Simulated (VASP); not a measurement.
# Ca in VASP: further runs, part 2 of 2

VASP 6.6.1. Earlier steps stand in the parts before.

**4. Single point, r2SCAN**

POSCAR reads:

```
Ca
1.0
    3.9377488677      0.0000000000      0.0000000000
    0.0000000000      3.9377488677      0.0000000000
    0.0000000000      0.0000000000     23.3532267810
Ca
4
Direct
    0.5000000000      0.5000000000      0.3211547625
    0.0000000000      0.0000000000      0.4403849208
    0.5000000000      0.5000000000      0.5596150792
    0.0000000000      0.0000000000      0.6788452375
```

INCAR.step1 reads:

```
ALGO     = Normal         # electronic algorithm
DIPOL    = 0.5 0.5 0.500
EDIFF    = 1E-4           # SCF threshold, eV
ENCUT    = 520            # plane-wave cutoff, eV
GGA      = PE             # functional
IDIPOL   = 3            
ISMEAR   = 0              # smearing method
LASPH    = True           # aspherical terms in the spheres
LCHARG   = False          # write CHGCAR
LDIPOL   = True         
LREAL    = False          # projectors in reciprocal space
LWAVE    = True           # write WAVECAR
NBANDS   = 28             # bands
NELM     = 100            # most SCF steps
PREC     = Accurate       # precision mode
SIGMA    = 0.1            # smearing width, eV
```

INCAR.step2 reads:

```
ALGO     = Normal         # electronic algorithm
DIPOL    = 0.5 0.5 0.500
EDIFF    = 1E-7           # SCF threshold, eV
ENCUT    = 520            # plane-wave cutoff, eV
IDIPOL   = 3            
ISIF     = 2              # what is computed and relaxed
ISMEAR   = 0              # smearing method
ISTART   = 1            
LASPH    = True           # aspherical terms in the spheres
LCHARG   = False          # write CHGCAR
LDIPOL   = True         
LMIXTAU  = True         
LREAL    = False          # projectors in reciprocal space
LWAVE    = False          # write WAVECAR
METAGGA  = R2SCAN         # meta-GGA
NBANDS   = 28             # bands
NELM     = 100            # most SCF steps
PREC     = Accurate       # precision mode
SIGMA    = 0.1            # smearing width, eV
```

KPOINTS reads:

```
k-points
0
Gamma
  9 9 1
```

Potentials or basis: VASP PAW PBE potentials, release 64 (Ca_sv).

Launch:

```bash
$ cat potpaw_PBE.64/Ca_sv/POTCAR > POTCAR
$ cp INCAR.step1 INCAR
$ mpirun -np 1 vasp_std > vasp.out
$ cp INCAR.step2 INCAR
$ mpirun -np 1 vasp_std > vasp.out
```

OUTCAR:

```text
EDIFF = 1E-7
   ENCUT = 520
   ISIF = 2
   ISMEAR = 0
   ISTART = 1
   LASPH = True
   LREAL = False
   METAGGA = R2SCAN
   NELM = 100
   PREC = Accurate

 ion  position               nearest neighbor table
   1  0.500  0.500  0.321-
   2  0.000  0.000  0.440-
   3  0.500  0.500  0.560-
   4  0.000  0.000  0.679-

  LATTYP: Found a simple tetragonal cell.
 ALAT       =     3.9377488677
 C/A-ratio  =     5.9306033893

  Lattice vectors:

 A1 = (   3.9377488677,   0.0000000000,   0.0000000000)
 A2 = (   0.0000000000,   3.9377488677,   0.0000000000)
 A3 = (   0.0000000000,   0.0000000000,  23.3532267810)

Analysis of symmetry for initial positions (statically):
=====================================================================
 Subroutine PRICEL returns:
 Original cell was already a primitive cell.

 Routine SETGRP: Setting up the symmetry group for a
 simple tetragonal supercell.

 Subroutine GETGRP returns: Found 16 space group operations
 (whereof  8 operations were pure point group operations)
 out of a pool of 16 trial point group operations.

The static configuration has the point symmetry C_4v.
 The point group associated with its full space group is D_4h.

Analysis of symmetry for dynamics (positions and initial velocities):
=====================================================================
 Subroutine PRICEL returns:
 Original cell was already a primitive cell.

 Routine SETGRP: Setting up the symmetry group for a
 simple tetragonal supercell.

 Subroutine GETGRP returns: Found 16 space group operations
 (whereof  8 operations were pure point group operations)
 out of a pool of 16 trial point group operations.

The dynamic configuration has the point symmetry C_4v.
 The point group associated with its full space group is D_4h.

 Subroutine INISYM returns: Found 16 space group operations
 (whereof  8 operations are pure point group operations),
 and found     1 'primitive' translations

----------------------------------------------------------------------------------------

                                     Primitive cell

  volume of cell :     362.1120

  direct lattice vectors                    reciprocal lattice vectors
     3.937748868  0.000000000  0.000000000     0.253952203  0.000000000  0.000000000
     0.000000000  3.937748868  0.000000000     0.000000000  0.253952203  0.000000000
     0.000000000  0.000000000 23.353226781     0.000000000  0.000000000  0.042820635

  length of vectors
     3.937748868  3.937748868 23.353226781     0.253952203  0.253952203  0.042820635

  position of ions in fractional coordinates (direct lattice)
     0.500000000  0.500000000  0.321154763
     0.000000000  0.000000000  0.440384921
     0.500000000  0.500000000  0.559615079
     0.000000000  0.000000000  0.678845237

  ion indices of the primitive-cell ions
   primitive index   ion index
                 1           1
                 2           2
                 3           3
                 4           4

----------------------------------------------------------------------------------------
[... 36 lines left out ...]
  0.222222  0.222222  0.000000      4.000000
  0.333333  0.222222  0.000000      8.000000
  0.444444  0.222222  0.000000      8.000000
  0.333333  0.333333  0.000000      4.000000
  0.444444  0.333333  0.000000      8.000000
  0.444444  0.444444  0.000000      4.000000
   k-points           NKPTS =     15   k-points in BZ     NKDIM =     15   number of bands    NBANDS=     28
   number of dos      NEDOS =    301   number of ions     NIONS =      4
   total plane-waves  NPLWV = 162000
   dimension x,y,z NGX =    30 NGY =   30 NGZ =  180
   dimension x,y,z NGXF=    60 NGYF=   60 NGZF=  360
   ions per type =               4
   NGX,Y,Z   is equivalent  to a cutoff of  12.67, 12.67, 12.81 a.u.
   NGXF,Y,Z  is equivalent  to a cutoff of  25.33, 25.33, 25.63 a.u.
 SYSTEM =  unknown system
   PREC   = accura    normal or accurate (medium, high low for compatibility)
   ISTART =      1    job   : 0-new  1-cont  2-samecut
   ICHARG =      0    charge: 1-file 2-atom 10-const
   ISPIN  =      1    spin polarized calculation?
   LNONCOLLINEAR =      F non collinear calculations
   LSORBIT =      F    spin-orbit coupling
   LASPH  =      T    aspherical Exc in radial PAW
   ENCUT  =  520.0 eV  38.22 Ry    6.18 a.u.   7.32  7.32 43.42*2*pi/ulx,y,z
   NELM   =    100;   NELMIN=  2; NELMDL=  0     # of ELM steps
   EDIFF  = 0.1E-06   stopping-criterion for ELM
   LREAL  =      F    real-space projection
   EDIFFG = 0.1E-05   stopping-criterion for IOM
   NSW    =      0    number of steps for IOM
   IBRION =     -1    ionic relax: 0-MD 1-quasi-New 2-CG
   NFREE  =      0    steps in history (QN), initial steepest desc. (CG)
   ISIF   =      2    stress and relaxation
   ISYM   =      2    0-nonsym 1-usesym 2-fastsym
   POTIM  = 0.5000    time-step for ionic-motion
   TEBEG  =    0.0;   TEEND  =   0.0 temperature during run
   PSTRESS=    0.0 pullay stress
   NELECT =      40.0000    total number of electrons
   NUPDOWN=      -1.0000    fix difference up-down
   EMIN   =  10.00;   EMAX   =-10.00  energy-range for DOS
   EFERMI =   0.00;   METHOD = LEGACY
   ISMEAR =     0;   SIGMA  =   0.10  broadening in eV -4-tet -1-fermi 0-gaus
   EFERMI_NEDOS =   21; number of points for ismear=-14 and -15
   IALGO  =     38    algorithm
   IMIX   =      4    mixing-type and parameters
     AMIX     =   0.40;   BMIX     =  1.00
     AMIX_MAG =   1.60;   BMIX_MAG =  1.00
  volume/ion in A,a.u.               =      90.53       610.91
  Fermi-wavevector in a.u.,A,eV,Ry     =   0.785502  1.484383  8.394973  0.617013
  Thomas-Fermi vector in A             =   1.889851
   LORBIT       =      0    0 simple, 1 ext, 2 COOP (PROOUT), +10 PAW based schemes
   METAGGA = R2SCAN    functional components
   LHFCALC =     F    Hartree Fock is set to
   AEXX    =    0.0000 exact exchange contribution
   IVDW    =     0    specifies the selected vdW correction
   LEPSILON=     F    determine dielectric tensor
   LRPA    =     F    only Hartree local field effects (RPA)
 non-spin polarized calculation
 Gauss-broadening in eV      SIGMA  =   0.10
  energy-cutoff  :      520.00
  volume of cell :      362.11
 maximum number of plane-waves:      9839
 NGX is ok and might be reduce to    30

 dipolmoment           0.000000      0.000000      0.000000 electrons x Angstroem

 number of electron      39.9999992 magnetization

 dipolmoment           0.000000      0.000000     -0.000000 electrons x Angstroem

 Free energy of the ion-electron system (eV)
  ---------------------------------------------------
  ext. energy  EPLUGINS =         0.00000000
  ---------------------------------------------------
  free energy    TOTEN  =       -27.18690592 eV

  energy without entropy =      -27.16200334  energy(sigma->0) =      -27.17445463

 E-fermi :  -0.4426     XC(G=0):  -4.5799

 val. band max:       -0.4923255759   @ k =   0.3333   0.1111   0.0000
 cond. band min:      -0.3950248879   @ k =   0.3333   0.1111   0.0000
 fundamental gap:      0.0973006880
 Fermi energy:        -0.4425674999

 k-point     1 :       0.0000    0.0000    0.0000
  band No.  band energies     occupation
      1     -44.8836      2.00000
      2     -44.8836      2.00000
      3     -44.2130      2.00000
      4     -44.2043      2.00000
      5     -25.0211      2.00000
      6     -25.0210      2.00000
[... 454 lines left out ...]
     27       1.4733      0.00000
     28       1.4911      0.00000

------------------------ aborting loop because EDIFF is reached ----------------------------------------

 vacuum level on the upper side and lower side of the slab       (xc-potential included)        -0.065        -0.065

  FORCE on cell =-STRESS in cart. coord.  units (eV):
  Direction    XX          YY          ZZ          XY          YZ          ZX
  --------------------------------------------------------------------------------------
  -------------------------------------------------------------------------------------
  Total       -0.7454463     -0.7454463     -0.3840807      0.0000000      0.0000000     -0.0000000
  in kB       -3.2982535     -3.2982535     -1.6993787      0.0000000      0.0000000     -0.0000000
  external PRESSURE =      -2.7652952 kB  Pullay stress =       0.0000000 kB

 VOLUME and BASIS-vectors are now :
 -----------------------------------------------------------------------------
  energy-cutoff  :      520.00
  volume of cell :      362.11
      direct lattice vectors                 reciprocal lattice vectors
     3.937748868  0.000000000  0.000000000     0.253952203  0.000000000  0.000000000
     0.000000000  3.937748868  0.000000000     0.000000000  0.253952203  0.000000000
     0.000000000  0.000000000 23.353226781     0.000000000  0.000000000  0.042820635

 POSITION                                       TOTAL-FORCE (eV/Angst)
 -----------------------------------------------------------------------------------
      1.96887      1.96887      7.50000         0.000000      0.000000      0.069850
      0.00000      0.00000     10.28441         0.000000     -0.000000     -0.091130
      1.96887      1.96887     13.06882         0.000000      0.000000      0.091130
      0.00000      0.00000     15.85323         0.000000     -0.000000     -0.069850
 -----------------------------------------------------------------------------------
    total drift:                                0.000000      0.000000      0.000000

  FREE ENERGIE OF THE ION-ELECTRON SYSTEM (eV)
  ---------------------------------------------------
  free  energy   TOTEN  =       -27.1869059250 eV

  energy  without entropy=      -27.1620033379  energy(sigma->0) =      -27.17445463

 vacuum level on the upper side and lower side of the slab         2.309         2.309
```

Wall time 24 min (1 thread of Intel Xeon Platinum 8488C (Sapphire Rapids), shared host); peak memory 0.48 GiB.

What came out:

```yaml
Free_energy: -27.1869 eV
Largest_force: 0.091 eV/Å
Band_gap_on_the_k_mesh: zero (bands 20 and 21 overlap by 0.39 eV)
```

Forces on the atoms (eV/Å):
```
Ca   0.000  0.000  0.070
Ca   0.000  0.000 -0.091
Ca   0.000  0.000  0.091
Ca   0.000  0.000 -0.070
```

Caveat: the PAW data sets were made with another functional, which shifts forces and pressure a little.

**5. Summary**

| smearing | gap on the mesh (eV) | largest force (eV/Å) |
| --- | --- | --- |
| gaussian 0.01 eV | none | 0.09 |
| fermi-dirac 0.025 eV | none | 0.09 |
| gaussian 0.1 eV | none | 0.09 |

Alike in all rows: task single point; level r2SCAN; potentials or basis VASP PAW PBE potentials, release 64 (Ca_sv); no spin polarisation; cell as given; k mesh 9 × 9 × 1; cutoff (eV) 520.

Caveats: the PAW data sets were made with another functional, which shifts forces and pressure a little.

Absolute energies hang on the potentials; compare differences alone.

The gap in the log of VASP goes by the Fermi energy; the results here count the filled bands.